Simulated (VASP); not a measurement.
# InSe in VASP: single point with PBEsol+D3(BJ)

Aim: the single point of InSe with PBEsol+D3(BJ).

Program: VASP 6.6.1. These are calculated values, not measurements. Logs are shortened: lines on timing, memory, paths and dates and some standing lists are left out, and cuts for length are marked.

## Step 1: The cell of the first run

The cell holds a sheet with vacuum, 4 atoms: a = 3.950 Å, b = 3.950 Å, c = 34.520 Å, α = 90.00°, β = 90.00°, γ = 120.00°.

## Step 2: Single point, PBEsol+D3(BJ)

File INCAR:

```
PREC = Accurate
ENCUT = 400
EDIFF = 1E-6
ISMEAR = 0
SIGMA = 0.03
LREAL = False
LASPH = True
NELM = 120
ALGO = Normal
ISIF = 2
LWAVE = False
LCHARG = False
LDIPOL = True
IDIPOL = 3
DIPOL = 0.5 0.5 0.280
GGA = PS
IVDW = 12
NBANDS = 27
GGA_COMPAT = False
NELMDL = -8
```

File KPOINTS:

```
Automatic mesh
0
Gamma
  12 12 1
```

File POSCAR:

```
InSe
1.0
    3.9499754718      0.0000000000      0.0000000000
   -1.9749877359      3.4207791029      0.0000000000
    0.0000000000      0.0000000000     34.5200000026
Se In
2 2
Direct
    0.6666666667      0.3333333333      0.2028583862
    0.6666666667      0.3333333333      0.3579759128
    0.3333333333      0.6666666667      0.2405375078
    0.3333333333      0.6666666667      0.3202967911
```

Potentials or basis: VASP PAW PBE potentials, release 64 (Se, In_d).

On the command line:

```console
$ cat potpaw_PBE.64/Se/POTCAR potpaw_PBE.64/In_d/POTCAR > POTCAR
$ mpirun -np 1 vasp_std > vasp.out
```

OUTCAR:

```text
PREC = Accurate
   ENCUT = 400
   EDIFF = 1E-6
   ISMEAR = 0
   LREAL = False
   LASPH = True
   NELM = 120
   ISIF = 2
   GGA = PS
   IVDW = 12
   NELMDL = -8
 IVDW          = 12

 ion  position               nearest neighbor table
   1  0.667  0.333  0.203-   3 2.63   3 2.63   3 2.63
   2  0.667  0.333  0.358-   4 2.63   4 2.63   4 2.63
   3  0.333  0.667  0.241-   1 2.63   1 2.63   1 2.63   4 2.75
   4  0.333  0.667  0.320-   2 2.63   2 2.63   2 2.63   3 2.75

  LATTYP: Found a hexagonal cell.
 ALAT       =     3.9499754718
 C/A-ratio  =     8.7392947751

  Lattice vectors:

 A1 = (   3.9499754718,   0.0000000000,   0.0000000000)
 A2 = (  -1.9749877359,   3.4207791029,   0.0000000000)
 A3 = (   0.0000000000,   0.0000000000,  34.5200000026)

Analysis of symmetry for initial positions (statically):
=====================================================================
 Subroutine PRICEL returns:
 Original cell was already a primitive cell.

 Routine SETGRP: Setting up the symmetry group for a
 hexagonal supercell.

 Subroutine GETGRP returns: Found 12 space group operations
 (whereof  6 operations were pure point group operations)
 out of a pool of 24 trial point group operations.

The static configuration has the point symmetry C_3v.
 The point group associated with its full space group is D_3h.

Analysis of symmetry for dynamics (positions and initial velocities):
=====================================================================
 Subroutine PRICEL returns:
 Original cell was already a primitive cell.

 Routine SETGRP: Setting up the symmetry group for a
 hexagonal supercell.

 Subroutine GETGRP returns: Found 12 space group operations
 (whereof  6 operations were pure point group operations)
 out of a pool of 24 trial point group operations.

The dynamic configuration has the point symmetry C_3v.
 The point group associated with its full space group is D_3h.

 Subroutine INISYM returns: Found 12 space group operations
 (whereof  6 operations are pure point group operations),
 and found     1 'primitive' translations

----------------------------------------------------------------------------------------

                                     Primitive cell

  volume of cell :     466.4340

  direct lattice vectors                    reciprocal lattice vectors
     3.949975472  0.000000000  0.000000000     0.253166129  0.146165533  0.000000000
    -1.974987736  3.420779103  0.000000000     0.000000000  0.292331066  0.000000000
     0.000000000  0.000000000 34.520000003     0.000000000  0.000000000  0.028968714

  length of vectors
     3.949975472  3.949975472 34.520000003     0.292331066  0.292331066  0.028968714

  position of ions in fractional coordinates (direct lattice)
     0.666666667  0.333333333  0.202858386
     0.666666667  0.333333333  0.357975913
     0.333333333  0.666666667  0.240537508
     0.333333333  0.666666667  0.320296791

  ion indices of the primitive-cell ions
   primitive index   ion index
                 1           1
                 2           2
                 3           3
                 4           4

----------------------------------------------------------------------------------------

 KPOINTS: Automatic mesh

Automatic generation of k-mesh.
 Grid dimensions read from file:
 generate k-points for:   12   12    1

 Generating k-lattice:

  Cartesian coordinates                     Fractional coordinates (reciprocal lattice)
     0.021097177  0.012180461  0.000000000     0.083333333  0.000000000  0.000000000
     0.000000000  0.024360922  0.000000000     0.000000000  0.083333333  0.000000000
     0.000000000  0.000000000  0.028968714     0.000000000  0.000000000  1.000000000

  Length of vectors
     0.024360922  0.024360922  0.028968714

  Shift w.r.t. Gamma in fractional coordinates (k-lattice)
     0.000000000  0.000000000  0.000000000

 Subroutine IBZKPT returns following result:
 ===========================================

 Found     19 irreducible k-points:

 Following reciprocal coordinates:
            Coordinates               Weight
  0.000000  0.000000  0.000000      1.000000
  0.083333  0.000000  0.000000      6.000000
  0.166667  0.000000  0.000000      6.000000
  0.250000  0.000000  0.000000      6.000000
  0.333333  0.000000  0.000000      6.000000
  0.416667  0.000000  0.000000      6.000000
[... 11 lines left out ...]
  0.333333  0.250000  0.000000     12.000000
  0.333333  0.333333  0.000000      2.000000
   k-points           NKPTS =     19   k-points in BZ     NKDIM =     19   number of bands    NBANDS=     27
   number of dos      NEDOS =    301   number of ions     NIONS =      4
   total plane-waves  NPLWV = 188160
   dimension x,y,z NGX =    28 NGY =   28 NGZ =  240
   dimension x,y,z NGXF=    56 NGYF=   56 NGZF=  480
   ions per type =               2   2
   NGX,Y,Z   is equivalent  to a cutoff of  11.78, 11.78, 11.56 a.u.
   NGXF,Y,Z  is equivalent  to a cutoff of  23.57, 23.57, 23.12 a.u.
 SYSTEM =  unknown system
   PREC   = accura    normal or accurate (medium, high low for compatibility)
   ISTART =      0    job   : 0-new  1-cont  2-samecut
   ICHARG =      2    charge: 1-file 2-atom 10-const
   ISPIN  =      1    spin polarized calculation?
   LNONCOLLINEAR =      F non collinear calculations
   LSORBIT =      F    spin-orbit coupling
   LASPH  =      T    aspherical Exc in radial PAW
   ENCUT  =  400.0 eV  29.40 Ry    5.42 a.u.   6.44  6.44 56.29*2*pi/ulx,y,z
   NELM   =    120;   NELMIN=  2; NELMDL= -8     # of ELM steps
   EDIFF  = 0.1E-05   stopping-criterion for ELM
   LREAL  =      F    real-space projection
   EDIFFG = 0.1E-04   stopping-criterion for IOM
   NSW    =      0    number of steps for IOM
   IBRION =     -1    ionic relax: 0-MD 1-quasi-New 2-CG
   NFREE  =      0    steps in history (QN), initial steepest desc. (CG)
   ISIF   =      2    stress and relaxation
   ISYM   =      2    0-nonsym 1-usesym 2-fastsym
   POTIM  = 0.5000    time-step for ionic-motion
   TEBEG  =    0.0;   TEEND  =   0.0 temperature during run
   PSTRESS=    0.0 pullay stress
   NELECT =      38.0000    total number of electrons
   NUPDOWN=      -1.0000    fix difference up-down
   EMIN   =  10.00;   EMAX   =-10.00  energy-range for DOS
   EFERMI =   0.00;   METHOD = LEGACY
   ISMEAR =     0;   SIGMA  =   0.03  broadening in eV -4-tet -1-fermi 0-gaus
   EFERMI_NEDOS =   21; number of points for ismear=-14 and -15
   IALGO  =     38    algorithm
   IMIX   =      4    mixing-type and parameters
     AMIX     =   0.40;   BMIX     =  1.00
     AMIX_MAG =   1.60;   BMIX_MAG =  1.00
  volume/ion in A,a.u.               =     116.61       786.91
  Fermi-wavevector in a.u.,A,eV,Ry     =   0.709696  1.341132  6.852833  0.503669
  Thomas-Fermi vector in A             =   1.796347
   LORBIT       =      0    0 simple, 1 ext, 2 COOP (PROOUT), +10 PAW based schemes
   GGA     = PS    functional components
   LHFCALC =     F    Hartree Fock is set to
   AEXX    =    0.0000 exact exchange contribution
   IVDW    =    12    specifies the selected vdW correction
   LEPSILON=     F    determine dielectric tensor
   LRPA    =     F    only Hartree local field effects (RPA)
 non-spin polarized calculation
 Gauss-broadening in eV      SIGMA  =   0.03
  energy-cutoff  :      400.00
  volume of cell :      466.43
 maximum number of plane-waves:      8539
 NGX is ok and might be reduce to    28

 dipolmoment           0.000000      0.000000     -0.000005 electrons x Angstroem

 number of electron      38.0000009 magnetization

 dipolmoment           0.000000      0.000000      0.000004 electrons x Angstroem

 Free energy of the ion-electron system (eV)
  ---------------------------------------------------
  ext. energy  EPLUGINS =         0.00000000
  ---------------------------------------------------
  free energy    TOTEN  =       -15.54771931 eV

  energy without entropy =      -15.54771931  energy(sigma->0) =      -15.54771931

 E-fermi :  -3.5540     XC(G=0):  -2.5375

 val. band max:       -3.7590033919   @ k =   0.1667   0.0000   0.0000
 cond. band min:      -1.9241331505   @ k =   0.0000   0.0000   0.0000
 fundamental gap:      1.8348702414
 Fermi energy:        -3.5540306173

 k-point     1 :       0.0000    0.0000    0.0000
  band No.  band energies     occupation
      1     -17.6899      2.00000
      2     -17.4814      2.00000
      3     -17.4814      2.00000
      4     -17.3862      2.00000
      5     -17.3862      2.00000
      6     -17.3772      2.00000
[... 19 lines left out ...]
     26       2.3527      0.00000
     27       2.5002      0.00000

 k-point     2 :       0.0833    0.0000    0.0000
  band No.  band energies     occupation
      1     -17.6897      2.00000
      2     -17.5140      2.00000
      3     -17.4801      2.00000
      4     -17.4253      2.00000
      5     -17.3804      2.00000
      6     -17.3795      2.00000
[... 19 lines left out ...]
     26       2.4422      0.00000
     27       2.4525      0.00000

 k-point     3 :       0.1667    0.0000    0.0000
  band No.  band energies     occupation
      1     -17.6953      2.00000
      2     -17.5808      2.00000
      3     -17.5102      2.00000
      4     -17.4780      2.00000
      5     -17.3859      2.00000
      6     -17.3647      2.00000
[... 19 lines left out ...]
     26       2.3770      0.00000
     27       2.6971      0.00000

 k-point     4 :       0.2500    0.0000    0.0000
  band No.  band energies     occupation
      1     -17.7304      2.00000
      2     -17.6221      2.00000
      3     -17.5979      2.00000
      4     -17.4772      2.00000
      5     -17.3945      2.00000
      6     -17.3432      2.00000
[... 19 lines left out ...]
     26       2.6481      0.00000
     27       3.1252      0.00000
[... 366 lines left out ...]
      4     -17.4982      2.00000
      5     -17.3881      2.00000
      6     -17.3245      2.00000
[... 19 lines left out ...]
     26       3.8930      0.00000
     27       4.0199      0.00000

 k-point    18 :       0.3333    0.2500    0.0000
  band No.  band energies     occupation
      1     -17.8372      2.00000
      2     -17.7319      2.00000
      3     -17.6226      2.00000
      4     -17.5040      2.00000
      5     -17.3835      2.00000
      6     -17.3254      2.00000
[... 19 lines left out ...]
     26       4.2114      0.00000
     27       4.2161      0.00000

 k-point    19 :       0.3333    0.3333    0.0000
  band No.  band energies     occupation
      1     -17.8400      2.00000
      2     -17.7364      2.00000
      3     -17.6218      2.00000
      4     -17.5082      2.00000
      5     -17.3766      2.00000
      6     -17.3319      2.00000
[... 19 lines left out ...]
     26       4.1366      0.00000
     27       4.4281      0.00000

------------------------ aborting loop because EDIFF is reached ----------------------------------------

 vacuum level on the upper side and lower side of the slab       (xc-potential included)        -0.006        -0.006

 Edisp (eV)   -0.83411

 E8    (eV) :    -0.5867

  FORCE on cell =-STRESS in cart. coord.  units (eV):
  Direction    XX          YY          ZZ          XY          YZ          ZX
  --------------------------------------------------------------------------------------
  -------------------------------------------------------------------------------------
  Total       0.02453     0.02453     0.01066     0.00000     0.00000     0.00000
  in kB       0.08425     0.08425     0.03660     0.00000     0.00000     0.00000
  external pressure =        0.07 kB  Pullay stress =        0.00 kB

 VOLUME and BASIS-vectors are now :
 -----------------------------------------------------------------------------
  energy-cutoff  :      400.00
  volume of cell :      466.43
      direct lattice vectors                 reciprocal lattice vectors
     3.949975472  0.000000000  0.000000000     0.253166129  0.146165533  0.000000000
    -1.974987736  3.420779103  0.000000000     0.000000000  0.292331066  0.000000000
     0.000000000  0.000000000 34.520000003     0.000000000  0.000000000  0.028968714

 POSITION                                       TOTAL-FORCE (eV/Angst)
 -----------------------------------------------------------------------------------
      1.97499      1.14026      7.00267         0.000000      0.000000     -0.020834
      1.97499      1.14026     12.35733         0.000000     -0.000000      0.020834
     -0.00000      2.28052      8.30335        -0.000000      0.000000      0.019989
     -0.00000      2.28052     11.05665        -0.000000     -0.000000     -0.019989
 -----------------------------------------------------------------------------------
    total drift:                                0.000001     -0.000000     -0.000056

  FREE ENERGIE OF THE ION-ELECTRON SYSTEM (eV)
  ---------------------------------------------------
  free  energy   TOTEN  =       -16.3818273736 eV

  energy  without entropy=      -16.3818273736  energy(sigma->0) =      -16.38182737

 vacuum level on the upper side and lower side of the slab         2.292         2.292
```

Wall time 11 min (1 thread of Intel Xeon 8481C, shared host); peak memory 0.52 GiB.

Results:

* Free energy: -16.3818 eV
* Largest force: 0.021 eV/Å
* Band gap on the k mesh: 1.83 eV (least direct gap 1.92 eV)
* Dispersion energy per atom: -0.209 eV

Forces on the atoms (eV/Å):
```
Se   0.000  0.000 -0.021
Se   0.000  0.000  0.021
In   0.000  0.000  0.020
In   0.000  0.000 -0.020
```

Levels at points of the mesh, in eV from the valence-band top:
```tsv
k point	band 15	band 16	band 17	band 18	band 19	band 20	band 21	band 22	band 23	band 24
(0.00, 0.00, 0.00)	-0.32	-0.32	-0.24	-0.24	-0.08	1.83	3.01	5.28	5.28	5.71
(0.50, 0.00, 0.00)	-2.57	-1.56	-1.45	-1.25	-0.96	2.34	2.48	4.21	4.58	5.43
```

Caveat: the PAW data sets were made with another functional, which shifts forces and pressure a little; spin-orbit coupling is left out, which moves the levels of the heavy elements.
